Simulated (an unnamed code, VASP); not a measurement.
## One calculation of Ag, two programs

```xyz
2
Lattice="-2.6857 2.6857 1.3739 2.6857 -2.6857 1.3739 2.6857 2.6857 -1.3739" Properties=species:S:1:pos:R:3 pbc="T T T"
Ag    0.0000    2.6857    0.6869
Ag    0.0000    0.0000    0.0000
```

Alike in both runs: functional PBE; k mesh 6 × 6 × 6; occupations gaussian, width 0.1 eV; no spin polarisation.

The unnamed code relaxed the structure, and its values are those at the end. VASP's run is a single point on that final structure, the one shown.

|  | VASP | unnamed code |
| --- | --- | --- |
| version | VASP 6.6.1 | unnamed code |
| potentials or method | VASP PAW PBE potentials, release 64 (Ag), cutoff 520 eV | scalar-relativistic, plane waves, PAW |
| valence electrons in the cell | 22 | 38 |

The unnamed code gave:

| Property | Result |
| --- | --- |
| gap on the k mesh at the Fermi level (eV) | none |
| pressure (GPa) | 0.0 |

Q: Estimate VASP's values.

A: gap on the k mesh at the Fermi level (eV): none; pressure (GPa): -0.1.

A gap of «none» marks a metal or a gap that the smearing closes. The functional is the same, so the differences come from potentials, cutoffs and numerics. VASP's potentials hold 22 valence electrons a cell and the unnamed code's 38, so a difference there can come from the potentials and not from the codes.

The k mesh is coarse, so the values compare programs but aren't converged.

Cost of the runs:

- unnamed code: 22 s of wall time on 2 threads of an Arm Neoverse V1, started by `dft run input.yaml --threads 2 --pin off --max-ram 5120MiB --backend cpu --events-out ev --progress --plain --runs-dir out`.

Each run was timed once on a host shared with other jobs, which can slow it. The unnamed code's time covers its whole relaxation, of 18 steps. The unnamed code was a development build.
